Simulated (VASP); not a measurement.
# Rh: relaxation of cell and atoms with PBE

Rh:

```
Rh
1.0
     0.00000    1.91789    1.91789
     1.91789    0.00000    1.91789
     1.91789    1.91789    0.00000
Rh
1
Direct
  0.00000 0.00000 0.00000
```

| Quantity | Value |
| --- | --- |
| Program | VASP 6.6.1 |
| Task | relaxation of cell and atoms |
| Functional | PBE |
| Potentials or basis | VASP PAW PBE potentials, release 64 (Rh_pv) |
| Cutoff | 500 eV |
| k mesh | 18 × 18 × 18 |
| Occupations | gaussian, width 0.3 eV |
| Spin | no spin polarisation |
| Dipole correction | no |
| Further INCAR settings | ALGO = Normal; EDIFF = 1e-07; IBRION = 2; EDIFFG = -0.002; NSW = 100; ISIF = 3 |

The relaxed volume is 14.08 Å³/atom. The relaxed cell is a = 2.710 Å, b = 2.710 Å, c = 2.710 Å, α = 60.00°, β = 60.00°, γ = 60.00° and the space group after relaxing (to 0.1 Å) is Fm-3m (No. 225). The energy gained by relaxing is 0.0 meV/atom, the ionic steps are 3 and the pressure after relaxing is 0.0 GPa. The band gap on the k mesh is zero (an odd number of electrons rules out a gap without spin polarisation).

Final structure:
```
CELL_PARAMETERS angstrom
0.00000 1.91661 1.91661
1.91661 0.00000 1.91661
1.91661 1.91661 0.00000
ATOMIC_POSITIONS crystal
Rh 0.00000 0.00000 0.00000
```

Levels at points of the mesh, in eV from the Fermi level:
```tsv
k point	band 4	band 5	band 6	band 7	band 8	band 9	band 10	band 11
(0.00, 0.00, 0.00)	-7.77	-2.95	-2.95	-2.95	-0.94	-0.94	16.03	20.62
(0.50, 0.00, 0.00)	-5.90	-3.02	-3.02	0.56	0.56	0.77	8.42	15.52
(0.50, 0.50, 0.00)	-6.08	-5.72	0.53	0.96	0.96	3.25	11.99	13.20
```

Run time: 39 s on 1 thread of Intel Xeon 8481C (shared host), peak memory 0.15 GiB.

Caveat: so wide a smearing shifts energies and pressures.
